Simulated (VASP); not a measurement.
Input of a VASP 6.6.1 run:

INCAR

```
PREC = Accurate
ENCUT = 520
EDIFF = 1E-7
ISMEAR = -1
SIGMA = 0.05
LREAL = F
LASPH = T
NELM = 150
ALGO = Normal
ISIF = 2
LWAVE = F
LCHARG = F
ISPIN = 2
MAGMOM = 0.651
LORBIT = 11
LMAXMIX = 4
GGA = PS
NBANDS = 15
```

File KPOINTS:

```
Automatic mesh
0
Gamma
  26 26 26
```

Contents of POSCAR:

```
Ni
1.0
    0.0000000000      1.7085535169      1.7085535169
    1.7085535169      0.0000000000      1.7085535169
    1.7085535169      1.7085535169      0.0000000000
Ni
1
Direct
    0.0000000000      0.0000000000      0.0000000000
```

Potentials or basis: VASP PAW PBE potentials, release 64 (Ni).

Launch:

```sh
$ cat potpaw_PBE.64/Ni/POTCAR > POTCAR
$ mpirun -np 1 vasp_std > vasp.out
```

Q: Predict the pressure.

A: 9.9 GPa.

Q: Estimate the site moments.

A: Ni +0.59 μB.

Q: What does it give for the net moment?

A: 0.59 μB per cell.

Caveat: the cell stands under pressure; the PAW data sets were made with another functional, which shifts forces and pressure a little.

The PBEsol single point behind this took 65 s of wall time on one MPI rank of Intel Xeon 6975P-C (Granite Rapids). The host was shared with other jobs.
